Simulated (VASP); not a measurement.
# Ag27Br26 (a cell with a defect) in VASP: further runs

The runs below take Ag27Br26 (a cell with a defect) through electric field gradients, with PBE, revPBE.

Everything below comes from runs of VASP 6.6.1. Logs are shortened: lines on timing, memory, paths and dates and some standing lists are left out, and cuts for length are marked.

## Step 1: The cell of the first run

The cell holds a defect, 53 atoms: a = 12.177 Å, b = 12.177 Å, c = 12.177 Å, α = 60.00°, β = 60.00°, γ = 60.00°.

## Step 2: Electric field gradients, PBE (atoms taken out)

Input file INCAR:

```
PREC = Accurate
ENCUT = 520
EDIFF = 1E-8
ISMEAR = -1
SIGMA = 0.01
LREAL = Auto
LASPH = T
NELM = 60
ALGO = Normal
ISIF = 2
LWAVE = F
LCHARG = F
GGA = PE
LEFG = T
NELECT = 478.0
NBANDS = 272
LUSENCCL = F
```

Input file KPOINTS:

```
Automatic mesh
0
Gamma
  2 2 2
```

Input file POSCAR:

```
Ag27Br26
1.0
    0.0000000000      8.6104500000      8.6104500000
    8.6104500000      0.0000000000      8.6104500000
    8.6104500000      8.6104500000      0.0000000000
Ag Br
27 26
Direct
    0.0000000000      0.0000000000      0.0000000000
    0.0000000000      0.0000000000      0.3333333333
    0.0000000000      0.0000000000      0.6666666667
    0.0000000000      0.3333333333      0.0000000000
    0.0000000000      0.3333333333      0.3333333333
    0.0000000000      0.3333333333      0.6666666667
    0.0000000000      0.6666666667      0.0000000000
    0.0000000000      0.6666666667      0.3333333333
    0.0000000000      0.6666666667      0.6666666667
    0.3333333333      0.0000000000      0.0000000000
    0.3333333333      0.0000000000      0.3333333333
    0.3333333333      0.0000000000      0.6666666667
    0.3333333333      0.3333333333      0.0000000000
    0.3333333333      0.3333333333      0.3333333333
    0.3333333333      0.3333333333      0.6666666667
    0.3333333333      0.6666666667      0.0000000000
    0.3333333333      0.6666666667      0.3333333333
    0.3333333333      0.6666666667      0.6666666667
    0.6666666667      0.0000000000      0.0000000000
    0.6666666667      0.0000000000      0.3333333333
    0.6666666667      0.0000000000      0.6666666667
    0.6666666667      0.3333333333      0.0000000000
    0.6666666667      0.3333333333      0.3333333333
    0.6666666667      0.3333333333      0.6666666667
    0.6666666667      0.6666666667      0.0000000000
    0.6666666667      0.6666666667      0.3333333333
    0.6666666667      0.6666666667      0.6666666667
    0.1666666667      0.1666666667      0.5000000000
    0.1666666667      0.1666666667      0.8333333333
    0.1666666667      0.5000000000      0.1666666667
    0.1666666667      0.5000000000      0.5000000000
    0.1666666667      0.5000000000      0.8333333333
    0.1666666667      0.8333333333      0.1666666667
    0.1666666667      0.8333333333      0.5000000000
    0.1666666667      0.8333333333      0.8333333333
    0.5000000000      0.1666666667      0.1666666667
    0.5000000000      0.1666666667      0.5000000000
    0.5000000000      0.1666666667      0.8333333333
    0.5000000000      0.5000000000      0.1666666667
    0.5000000000      0.5000000000      0.5000000000
    0.5000000000      0.5000000000      0.8333333333
    0.5000000000      0.8333333333      0.1666666667
    0.5000000000      0.8333333333      0.5000000000
    0.5000000000      0.8333333333      0.8333333333
    0.8333333333      0.1666666667      0.1666666667
    0.8333333333      0.1666666667      0.5000000000
    0.8333333333      0.1666666667      0.8333333333
    0.8333333333      0.5000000000      0.1666666667
    0.8333333333      0.5000000000      0.5000000000
    0.8333333333      0.5000000000      0.8333333333
    0.8333333333      0.8333333333      0.1666666667
    0.8333333333      0.8333333333      0.5000000000
    0.8333333333      0.8333333333      0.8333333333
```

Potentials or basis: VASP PAW PBE potentials, release 64 (Ag, Br).

On the command line:

```console
cat potpaw_PBE.64/Ag/POTCAR potpaw_PBE.64/Br/POTCAR > POTCAR
mpirun -np 1 vasp_std > vasp.out
```

OUTCAR:

```text
PREC = Accurate
   ENCUT = 520
   EDIFF = 1E-8
   ISMEAR = -1
   LREAL = Auto
   LASPH = T
   NELM = 60
   ISIF = 2
   GGA = PE
   NELECT = 478.0

 ion  position               nearest neighbor table
   1  0.000  0.000  0.000-  29 2.87  33 2.87  35 2.87  45 2.87  47 2.87  51 2.87
   2  0.000  0.000  0.333-  33 2.87  45 2.87  34 2.87  46 2.87  52 2.87
   3  0.000  0.000  0.667-  35 2.87  47 2.87  28 2.87  46 2.87  34 2.87  53 2.87
   4  0.000  0.333  0.000-  29 2.87  45 2.87  32 2.87  48 2.87  50 2.87
   5  0.000  0.333  0.333-  46 2.87  48 2.87  28 2.87  30 2.87  49 2.87
   6  0.000  0.333  0.667-  28 2.87  29 2.87  47 2.87  50 2.87  49 2.87  31 2.87
   7  0.000  0.667  0.000-  35 2.87  51 2.87  30 2.87  48 2.87  32 2.87  53 2.87
   8  0.000  0.667  0.333-  30 2.87  33 2.87  51 2.87  52 2.87  31 2.87  49 2.87
   9  0.000  0.667  0.667-  53 2.87  34 2.87  32 2.87  50 2.87  52 2.87  31 2.87
  10  0.333  0.000  0.000-  29 2.87  33 2.87  38 2.87  42 2.87  44 2.87
  11  0.333  0.000  0.333-  34 2.87  42 2.87  36 2.87  28 2.87  43 2.87
  12  0.333  0.000  0.667-  28 2.87  29 2.87  35 2.87  44 2.87  43 2.87  37 2.87
  13  0.333  0.333  0.000-  32 2.87  38 2.87  36 2.87  30 2.87  41 2.87
  14  0.333  0.333  0.333-  28 2.87  30 2.87  36 2.87  31 2.87  37 2.87  39 2.87
  15  0.333  0.333  0.667-  29 2.87  31 2.87  32 2.87  37 2.87  38 2.87  40 2.87
  16  0.333  0.667  0.000-  30 2.87  33 2.87  35 2.87  44 2.87  41 2.87  39 2.87
  17  0.333  0.667  0.333-  33 2.87  31 2.87  34 2.87  39 2.87  42 2.87  40 2.87
[... 34 lines left out ...]
  52  0.833  0.833  0.500-  27 2.87  20 2.87   8 2.87   2 2.87  21 2.87   9 2.87
  53  0.833  0.833  0.833-   9 2.87  21 2.87  25 2.87  19 2.87   7 2.87   3 2.87

  LATTYP: Found a face centered cubic cell.
 ALAT       =    17.2209000000

  Lattice vectors:

 A1 = (   0.0000000000,   8.6104500000,   8.6104500000)
 A2 = (   8.6104500000,   0.0000000000,   8.6104500000)
 A3 = (   8.6104500000,   8.6104500000,   0.0000000000)

Analysis of symmetry for initial positions (statically):
=====================================================================
 Subroutine PRICEL returns:
 Original cell was already a primitive cell.

 Routine SETGRP: Setting up the symmetry group for a
 face centered cubic supercell.

 Subroutine GETGRP returns: Found 48 space group operations
 (whereof  6 operations were pure point group operations)
 out of a pool of 48 trial point group operations.

The static configuration has the point symmetry C_3v.
 The point group associated with its full space group is O_h .

Analysis of symmetry for dynamics (positions and initial velocities):
=====================================================================
 Subroutine PRICEL returns:
 Original cell was already a primitive cell.

 Routine SETGRP: Setting up the symmetry group for a
 face centered cubic supercell.

 Subroutine GETGRP returns: Found 48 space group operations
 (whereof  6 operations were pure point group operations)
 out of a pool of 48 trial point group operations.

The dynamic configuration has the point symmetry C_3v.
 The point group associated with its full space group is O_h .

 Subroutine INISYM returns: Found 48 space group operations
 (whereof  6 operations are pure point group operations),
 and found     1 'primitive' translations

----------------------------------------------------------------------------------------

                                     Primitive cell

  volume of cell :    1276.7549

  direct lattice vectors                    reciprocal lattice vectors
     0.000000000  8.610450000  8.610450000    -0.058068974  0.058068974  0.058068974
     8.610450000  0.000000000  8.610450000     0.058068974 -0.058068974  0.058068974
     8.610450000  8.610450000  0.000000000     0.058068974  0.058068974 -0.058068974

  length of vectors
    12.177015168 12.177015168 12.177015168     0.100578414  0.100578414  0.100578414

  position of ions in fractional coordinates (direct lattice)
     0.000000000  0.000000000  0.000000000
     0.000000000  0.000000000  0.333333333
     0.000000000  0.000000000  0.666666667
     0.000000000  0.333333333  0.000000000
     0.000000000  0.333333333  0.333333333
[... 167 lines left out ...]
   EMIN   =  10.00;   EMAX   =-10.00  energy-range for DOS
   EFERMI =   0.00;   METHOD = LEGACY
   ISMEAR =    -1;   SIGMA  =   0.01  broadening in eV -4-tet -1-fermi 0-gaus
   EFERMI_NEDOS =   21; number of points for ismear=-14 and -15
   IALGO  =     38    algorithm
   IMIX   =      4    mixing-type and parameters
     AMIX     =   0.40;   BMIX     =  1.00
     AMIX_MAG =   1.60;   BMIX_MAG =  1.00
  volume/ion in A,a.u.               =      24.09       162.57
  Fermi-wavevector in a.u.,A,eV,Ry     =   1.179908  2.229704 18.941810  1.392184
  Thomas-Fermi vector in A             =   2.316211
   LORBIT       =      0    0 simple, 1 ext, 2 COOP (PROOUT), +10 PAW based schemes
   GGA     = PE    functional components
   LHFCALC =     F    Hartree Fock is set to
   AEXX    =    0.0000 exact exchange contribution
   IVDW    =     0    specifies the selected vdW correction
   LEPSILON=     F    determine dielectric tensor
   LRPA    =     F    only Hartree local field effects (RPA)
 non-spin polarized calculation
  energy-cutoff  :      520.00
  volume of cell :     1276.75
 maximum number of plane-waves:     34434
 NGX is ok and might be reduce to    96

 number of electron     477.9999977 magnetization

 Free energy of the ion-electron system (eV)
  ---------------------------------------------------
  ext. energy  EPLUGINS =         0.00000000
  ---------------------------------------------------
  free energy    TOTEN  =      -135.10553300 eV

  energy without entropy =     -135.10553300  energy(sigma->0) =     -135.10553300

 E-fermi :   3.7098     XC(G=0):  -9.7377

 val. band max:        3.4833091101   @ k =   0.5000   0.0000   0.0000
 cond. band min:       3.9147866728   @ k =   0.0000   0.0000   0.0000
 fundamental gap:      0.4314775627
 Fermi energy:         3.7097894772

 k-point     1 :       0.0000    0.0000    0.0000
  band No.  band energies     occupation
      1     -11.5945      2.00000
      2     -11.3313      2.00000
      3     -11.3313      2.00000
      4     -11.3313      2.00000
      5     -11.3296      2.00000
      6     -11.3296      2.00000
[... 751 lines left out ...]
    250       6.6893      0.00000
    251       6.8890      0.00000
 [bands above 251 left out]

------------------------ aborting loop because EDIFF is reached ----------------------------------------

  FORCE on cell =-STRESS in cart. coord.  units (eV):
  Direction    XX          YY          ZZ          XY          YZ          ZX
  --------------------------------------------------------------------------------------
  -------------------------------------------------------------------------------------
  Total        5.1451793      5.1451793      5.1451793      0.0000000      0.0000000      0.0000000
  in kB        6.4565952      6.4565952      6.4565952      0.0000000      0.0000000      0.0000000
  external PRESSURE =       6.4565952 kB  Pullay stress =       0.0000000 kB

 VOLUME and BASIS-vectors are now :
 -----------------------------------------------------------------------------
  energy-cutoff  :      520.00
  volume of cell :     1276.75
      direct lattice vectors                 reciprocal lattice vectors
     0.000000000  8.610450000  8.610450000    -0.058068974  0.058068974  0.058068974
     8.610450000  0.000000000  8.610450000     0.058068974 -0.058068974  0.058068974
     8.610450000  8.610450000  0.000000000     0.058068974  0.058068974 -0.058068974

 POSITION                                       TOTAL-FORCE (eV/Angst)
 -----------------------------------------------------------------------------------
      0.00000      0.00000      0.00000        -0.034775     -0.034775     -0.034775
      2.87015      2.87015      0.00000         0.000000     -0.000000     -0.061474
      5.74030      5.74030      0.00000         0.034775      0.034775     -0.034775
      2.87015      0.00000      2.87015         0.000000     -0.061474      0.000000
      5.74030      2.87015      2.87015         0.061474     -0.000000      0.000000
      8.61045      5.74030      2.87015         0.048016     -0.048016      0.000000
[... 45 lines left out ...]
     11.48060     11.48060     14.35075         0.000000     -0.000000      0.001656
     14.35075     14.35075     14.35075        -0.008909     -0.008909     -0.008909
 -----------------------------------------------------------------------------------
    total drift:                                0.000005      0.000002      0.000004

  FREE ENERGIE OF THE ION-ELECTRON SYSTEM (eV)
  ---------------------------------------------------
  free  energy   TOTEN  =      -135.1055330008 eV

  energy  without entropy=     -135.1055330007  energy(sigma->0) =     -135.10553300

 Electric field gradients (V/A^2)
---------------------------------------------------------------------
 ion       V_xx      V_yy      V_zz      V_xy      V_xz      V_yz
---------------------------------------------------------------------
   1       0.000     0.000    -0.000     0.091     0.091     0.091
   2     -25.156   -25.156    50.312    -0.001    -0.001    -0.001
   3       0.000     0.000    -0.000     0.091    -0.093    -0.093
   4     -25.156    50.312   -25.156    -0.001    -0.001    -0.001
   5      50.312   -25.156   -25.156    -0.001    -0.001    -0.001
   6       2.305     2.305    -4.610    -1.518    -0.001    -0.001
[... 45 lines left out ...]
  52       2.605     2.605    -5.211     0.000     0.000     0.000
  53       0.000     0.000    -0.000    -2.498    -2.498    -2.498
---------------------------------------------------------------------

 Electric field gradients after diagonalization (V/A^2)
 (convention: |V_zz| > |V_xx| > |V_yy|)
----------------------------------------------------------------------
 ion       V_xx      V_yy      V_zz     asymmetry (V_yy - V_xx)/ V_zz
----------------------------------------------------------------------
   1      -0.091    -0.091     0.182       0.000
   2     -25.157   -25.155    50.312       0.000
   3      -0.094    -0.091     0.185       0.016
   4     -25.157   -25.155    50.312       0.000
   5     -25.157   -25.155    50.312       0.000
   6       3.823     0.787    -4.610       0.659
[... 45 lines left out ...]
  52       2.606     2.605    -5.211       0.000
  53       2.498     2.498    -4.996       0.000
----------------------------------------------------------------------

           NMR quadrupolar parameters

 Cq : quadrupolar parameter    Cq=e*Q*V_zz/h
 eta: asymmetry parameters     (V_yy - V_xx)/ V_zz
 Q  : nuclear electric quadrupole moment in mb (millibarn)
----------------------------------------------------------------------
 ion       Cq(MHz)       eta       Q (mb)
----------------------------------------------------------------------
   1       0.000       0.000       1.000
   2       0.122       0.000       1.000
   3       0.000       0.016       1.000
   4       0.122       0.000       1.000
   5       0.122       0.000       1.000
   6      -0.011       0.659       1.000
[... 45 lines left out ...]
  52      -0.013       0.000       1.000
  53      -0.012       0.000       1.000
----------------------------------------------------------------------
```

Wall time 4.3 min (1 × NVIDIA H100 80GB with 1 thread of AMD EPYC 7R13 (Zen 3), shared host); peak memory 2.4 GiB.

What came out:

- Free energy: -135.1055 eV
- Largest force: 0.317 eV/Å
- Largest electric field gradient by atom: Ag +0.2, +50.3, -4.6, -0.0 (each value once); Br +51.6, -5.0, -5.2 (each value once) V/Å²

Forces on the atoms (eV/Å):
```
Ag  -0.035 -0.035 -0.035
Ag   0.000  0.000 -0.061
Ag   0.035  0.035 -0.035
Ag   0.000 -0.061  0.000
Ag   0.061  0.000  0.000
Ag   0.048 -0.048  0.000
Ag   0.035 -0.035  0.035
Ag   0.048  0.000 -0.048
Ag   0.000 -0.048 -0.048
Ag  -0.061  0.000  0.000
Ag   0.000  0.061  0.000
Ag  -0.048  0.048  0.000
Ag   0.000  0.000  0.061
Ag   0.035  0.035  0.035
Ag  -0.035 -0.035  0.035
Ag  -0.048  0.000  0.048
Ag  -0.035  0.035 -0.035
Ag   0.000  0.048  0.048
Ag  -0.035  0.035  0.035
Ag   0.000  0.048 -0.048
Ag  -0.048  0.000 -0.048
Ag   0.000 -0.048  0.048
Ag   0.035 -0.035 -0.035
Ag   0.048  0.000  0.048
Ag  -0.048 -0.048  0.000
Ag   0.048  0.048  0.000
Ag   0.000  0.000  0.000
Br  -0.224 -0.224  0.000
Br   0.224  0.224  0.000
Br  -0.224  0.000 -0.224
Br   0.009 -0.009 -0.009
Br   0.000  0.224 -0.224
Br   0.224  0.000  0.224
Br   0.000 -0.224  0.224
Br  -0.009  0.009  0.009
Br   0.000 -0.224 -0.224
Br  -0.009  0.009 -0.009
Br   0.224  0.000 -0.224
Br  -0.009 -0.009  0.009
Br   0.009  0.009  0.009
Br   0.000  0.000 -0.002
Br   0.224 -0.224  0.000
Br   0.000 -0.002  0.000
Br   0.002  0.000  0.000
Br   0.000  0.224  0.224
Br  -0.224  0.000  0.224
Br   0.009 -0.009  0.009
Br  -0.224  0.224  0.000
Br  -0.002  0.000  0.000
Br   0.000  0.002  0.000
Br   0.009  0.009 -0.009
Br   0.000  0.000  0.002
Br  -0.009 -0.009 -0.009
```

Electric field gradients, principal values (V/Å²):
```
 atom    least   middle  greatest (by size)
 1 Ag   -0.091   -0.091               0.182
 2 Ag  -25.155  -25.157              50.312
 3 Ag   -0.091   -0.094               0.185
 4 Ag  -25.155  -25.157              50.312
 5 Ag  -25.155  -25.157              50.312
 6 Ag    0.787    3.823              -4.610
 7 Ag   -0.091   -0.094               0.185
 8 Ag    0.787    3.823              -4.610
 9 Ag    0.789    3.821              -4.610
10 Ag  -25.155  -25.157              50.312
11 Ag  -25.155  -25.157              50.312
12 Ag    0.787    3.823              -4.610
13 Ag  -25.155  -25.157              50.312
14 Ag   -0.091   -0.091               0.182
15 Ag   -0.091   -0.094               0.185
16 Ag    0.787    3.823              -4.610
17 Ag   -0.091   -0.094               0.185
18 Ag    0.789    3.821              -4.610
19 Ag   -0.091   -0.094               0.185
20 Ag    0.787    3.823              -4.610
21 Ag    0.789    3.821              -4.610
22 Ag    0.787    3.823              -4.610
23 Ag   -0.091   -0.094               0.185
24 Ag    0.789    3.821              -4.610
25 Ag    0.789    3.821              -4.610
26 Ag    0.789    3.821              -4.610
27 Ag    0.001    0.001              -0.002
28 Br  -21.982  -29.668              51.650
29 Br  -21.982  -29.668              51.650
30 Br  -21.982  -29.668              51.650
31 Br    2.498    2.498              -4.996
32 Br  -21.982  -29.668              51.650
33 Br  -21.982  -29.668              51.650
34 Br  -21.982  -29.668              51.650
35 Br    2.498    2.498              -4.996
36 Br  -21.982  -29.668              51.650
37 Br    2.498    2.498              -4.996
38 Br  -21.982  -29.668              51.650
39 Br    2.498    2.498              -4.996
40 Br    2.498    2.498              -4.996
41 Br    2.605    2.606              -5.211
42 Br  -21.982  -29.668              51.650
43 Br    2.605    2.606              -5.211
44 Br    2.605    2.606              -5.211
45 Br  -21.982  -29.668              51.650
46 Br  -21.982  -29.668              51.650
47 Br    2.498    2.498              -4.996
48 Br  -21.982  -29.668              51.650
49 Br    2.605    2.606              -5.211
50 Br    2.605    2.606              -5.211
51 Br    2.498    2.498              -4.996
52 Br    2.605    2.606              -5.211
53 Br    2.498    2.498              -4.996
```

Caveat: the cell carries a net charge on a neutralising background, which shifts energy and pressure; the cell differs from its parent crystal (atoms taken out); the cell is charged against a uniform background, so pressure and absolute levels hang on convention; without QUAD_EFG the Cq values of the log hold for a quadrupole moment of 1 mb, not for the nuclei.

(Part 1 of 2 ends here.)
